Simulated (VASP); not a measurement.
Input of a VASP 6.6.1 run:

The input POSCAR:

```
Cr
1.0
    2.3484326893      0.0000000000      0.0000000000
    0.0000000000      2.3484326893      0.0000000000
    0.0000000000      0.0000000000      2.3484326893
Cr
1
Direct
    0.0000000000      0.0000000000      0.0000000000
```

Contents of INCAR.step1:

```
ALGO = Normal
EDIFF = 1E-5
EDIFFG = -0.005
ENCUT = 550
GGA = PE
GGA_COMPAT = F
IBRION = 2
ISIF = 3
ISMEAR = -1
LASPH = T
LCHARG = F
LREAL = F
LWAVE = T
NELM = 120
NELMIN = 4
NSW = 100
PREC = Accurate
SIGMA = 0.1
```

File INCAR.step2:

```
ALGO = Normal
EDIFF = 1E-7
EDIFFG = -0.01
ENCUT = 550
GGA_COMPAT = F
IBRION = 2
ISIF = 3
ISMEAR = -1
ISTART = 1
LASPH = T
LCHARG = F
LMIXTAU = T
LREAL = F
LWAVE = F
METAGGA = R2SCAN
NELM = 120
NELMIN = 4
NSW = 80
PREC = Accurate
SIGMA = 0.1
```

KPOINTS

```
k-points
0
Gamma
  13 13 13
```

Potentials or basis: VASP PAW PBE potentials, release 64 (Cr_pv).

The run is started by

```bash
$ cat potpaw_PBE.64/Cr_pv/POTCAR > POTCAR
$ cp INCAR.step1 INCAR
$ mpirun -np 1 vasp_std > vasp.out
$ cp INCAR.step2 INCAR
$ mpirun -np 1 vasp_std > vasp.out
```

(1) Estimate the relaxed cell.

(2) Predict the band gap on the k mesh.

(3) Estimate the relaxed volume.

Answers

(1) a = 2.322 Å, b = 2.322 Å, c = 2.322 Å, α = 90.00°, β = 90.00°, γ = 90.00°.

(2) zero (bands 6 and 7 overlap by 1.76 eV).

(3) 12.51 Å³/atom.

Caveat: the PAW data sets were made with another functional, which shifts forces and pressure a little; the run has no spin polarisation.

The r2SCAN cell relaxation behind this needed 2.6 min of wall time on one MPI rank of Intel Xeon (Emerald Rapids). The host was shared with other jobs.
